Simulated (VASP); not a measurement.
## AlNi: single point with LDA

Crystal: AlNi.

```
Ni Al
1.0
     2.83236    0.00000    0.00000
     0.00000    2.83236    0.00000
     0.00000    0.00000    2.83236
Ni Al
1 1
Direct
  0.00000 0.00000 0.00000
  0.50000 0.50000 0.50000
```

```yaml
Program: VASP 6.6.1
Task: single point
Functional: LDA
Potentials_or_basis: VASP PAW LDA potentials, release 64 (Ni, Al)
Cutoff: 520 eV
k_mesh: 14 × 14 × 14
Occupations: gaussian, width 0.1 eV
Spin: no spin polarisation
Dipole_correction: no
k_mesh_for_the_DOS: 21 × 21 × 21
Occupations_for_the_DOS: tetrahedron
Further_INCAR_settings: ALGO = Normal; EDIFF = 1e-06; NBANDS = 14
```

- Valence electrons inside the program's atomic spheres: Ni 9.58; Al 0.83

Levels at points of the mesh, in eV from the Fermi level:
```
           k point  band 4  band 5  band 6  band 7  band 8  band 9
(0.00, 0.00, 0.00)   -1.68   -1.68   -1.68    5.68    5.68    5.68
```

Run time: 86 s on 1 thread of Intel(R) Xeon(R) Processor (Emerald Rapids) (shared host), peak memory 0.21 GiB.

Spin polarisation is off, so any magnetic state and its effect on volume and gap are missing.
